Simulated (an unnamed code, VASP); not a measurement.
This is a calculation of AlCu3 for VASP 6.6.1.

INCAR

```
PREC = Accurate
ENCUT = 520
EDIFF = 1E-6
ISMEAR = -1
SIGMA = 0.05
LREAL = F
LASPH = T
NELM = 100
ALGO = Normal
ISIF = 2
LWAVE = F
LCHARG = F
GGA = PS
NBANDS = 26
```

KPOINTS

```
regular mesh
0
Gamma
  8 8 8
```

Contents of POSCAR:

```
AlCu3
1.0
    0.0000000000      2.9260154908      2.9260154908
    2.9260154908      0.0000000000      2.9260154908
    2.9260154908      2.9260154908      0.0000000000
Cu Al
3 1
Direct
    0.7500000000      0.7500000000      0.7500000000
    0.2500000000      0.2500000000      0.2500000000
    0.5000000000      0.5000000000      0.5000000000
    0.0000000000      0.0000000000      0.0000000000
```

Potentials or basis: VASP PAW PBE potentials, release 64 (Cu, Al).

Run with:

```console
$ cat potpaw_PBE.64/Cu/POTCAR potpaw_PBE.64/Al/POTCAR > POTCAR
$ mpirun -np 1 vasp_std > vasp.out
```

Task: Translate it to the unnamed code. Potentials there: all-electron LAPW, scalar-relativistic.

Result: As run (the cutoff follows the program's own potentials):

File input.yaml:

```yaml
crystal:
  lattice:
    - [0.0, 2.9260154908, 2.9260154908]
    - [2.9260154908, 0.0, 2.9260154908]
    - [2.9260154908, 2.9260154908, 0.0]
  atoms:
    - { symbol: Cu, position: [0.75, 0.75, 0.75] }
    - { symbol: Cu, position: [0.25, 0.25, 0.25] }
    - { symbol: Cu, position: [0.5, 0.5, 0.5] }
    - { symbol: Al, position: [0.0, 0.0, 0.0] }
kpoints:
  mp_grid: { grid: [8, 8, 8] }
scf:
  occupations: { method: fermi_dirac, width: 0.05 }
hamiltonian:
  xc: pbesol
  pseudopotentials: { kind: all_electron, lapw: { basis_error: 0.001 } }
output:
  forces: true
  stress: true
  eigenvalues: true
```

Potentials or basis: all-electron LAPW, scalar-relativistic.

Command:

```sh
$ dft run input.yaml --threads 2 --pin off --max-ram 8192MiB --backend cpu --events-out ev --progress --plain --runs-dir out
```

Both were run:

|  | VASP | unnamed code | unnamed code less VASP |
| --- | --- | --- | --- |
| gap on the k mesh at the Fermi level (eV) | none | none | - |
| pressure (GPa) | -5.5 | -6.1 | -0.55 |

VASP's potentials were made for PBE, not for PBEsol. A gap of «none» marks a metal or a gap that the smearing closes. The unnamed code ran all-electron here, and VASP with PAW potentials.

How long it took:

|  | VASP | unnamed code |
| --- | --- | --- |
| wall time | not given | 13 s |
| run on | 1 core | 2 threads |
| processor | AMD EPYC 7R43 (Zen 3) | Arm Neoverse V2 |
| launch command | `mpirun -np 1 vasp_std > vasp.out` | `dft run input.yaml --threads 2 --pin off --max-ram 8192MiB --backend cpu --events-out ev --progress --plain --runs-dir out` |

Each time is that of a single run on a host shared with other jobs, which can slow it. A run may also have computed things that aren't shown. The unnamed code was a development build.
